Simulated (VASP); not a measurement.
Here is a VASP 6.6.1 calculation.

Contents of POSCAR:

```
B6As
1.0
    3.0684222178      1.7715543934      3.9649353976
   -3.0684222178      1.7715543934      3.9649353976
    0.0000000000     -3.5431087869      3.9649353976
B As
12 2
Direct
    0.0152897200      0.0152897200      0.3248784800
    0.0152897200      0.3248784800      0.0152897200
    0.8218557000      0.2724864900      0.8218557000
    0.8218557000      0.8218557000      0.2724864900
    0.2724864900      0.8218557000      0.8218557000
    0.7275135100      0.1781443000      0.1781443000
    0.1781443000      0.7275135100      0.1781443000
    0.1781443000      0.1781443000      0.7275135100
    0.9847102800      0.6751215200      0.9847102800
    0.9847102800      0.9847102800      0.6751215200
    0.6751215200      0.9847102800      0.9847102800
    0.3248784800      0.0152897200      0.0152897200
    0.6005523500      0.6005523500      0.6005523500
    0.3994476500      0.3994476500      0.3994476500
```

INCAR.step1

```
PREC = Accurate
ENCUT = 520
ISMEAR = -1
SIGMA = 0.05
LREAL = F
LASPH = T
NELM = 100
NBANDS = 36
GGA = PE
ALGO = Normal
EDIFF = 1E-4
LWAVE = T
LCHARG = F
```

INCAR.step2

```
PREC = Accurate
ENCUT = 520
EDIFF = 1E-8
ISMEAR = -1
SIGMA = 0.05
LREAL = F
LASPH = T
NELM = 100
ALGO = Normal
ISIF = 2
LWAVE = F
LCHARG = F
METAGGA = R2SCAN
LMIXTAU = T
LEFG = T
NBANDS = 36
ISTART = 1
```

The input KPOINTS:

```
regular mesh
0
Gamma
  6 6 6
```

Potentials or basis: VASP PAW PBE potentials, release 64 (B, As).

Command:

```bash
$ cat potpaw_PBE.64/B/POTCAR potpaw_PBE.64/As/POTCAR > POTCAR
$ cp INCAR.step1 INCAR
$ mpirun -np 1 vasp_std > vasp.out
$ cp INCAR.step2 INCAR
$ mpirun -np 1 vasp_std > vasp.out
```

**Question.** Estimate the pressure.

**Answer.** 0.0 GPa.

**Question.** Estimate the band gap on the k mesh.

**Answer.** 2.88 eV (least direct gap 2.96 eV).

**Question.** Predict the largest force.

**Answer.** 0.026 eV/Å.

Electric field gradients, principal values (V/Å²):
| atom | least | middle | greatest (by size) |
| --- | --- | --- | --- |
| 1 B | 5.629 | 9.248 | -14.877 |
| 2 B | 5.629 | 9.248 | -14.877 |
| 3 B | -0.167 | -2.552 | 2.718 |
| 4 B | -0.167 | -2.552 | 2.718 |
| 5 B | -0.167 | -2.552 | 2.718 |
| 6 B | -0.167 | -2.552 | 2.718 |
| 7 B | -0.167 | -2.552 | 2.718 |
| 8 B | -0.167 | -2.552 | 2.718 |
| 9 B | 5.629 | 9.248 | -14.877 |
| 10 B | 5.629 | 9.248 | -14.877 |
| 11 B | 5.629 | 9.248 | -14.877 |
| 12 B | 5.629 | 9.248 | -14.877 |
| 13 As | -94.317 | -94.317 | 188.633 |
| 14 As | -94.317 | -94.317 | 188.633 |

Caveat: without QUAD_EFG the Cq values of the log hold for a quadrupole moment of 1 mb, not for the nuclei; the PAW data sets were made with another functional, which shifts forces and pressure a little. A k mesh can miss the band edges.

The VASP run behind this (14 atoms in its input) took 9 min of wall time on one MPI rank of Intel Xeon Platinum 8259CL (Skylake/Cascade Lake). The host was shared with other jobs, which can slow a run.
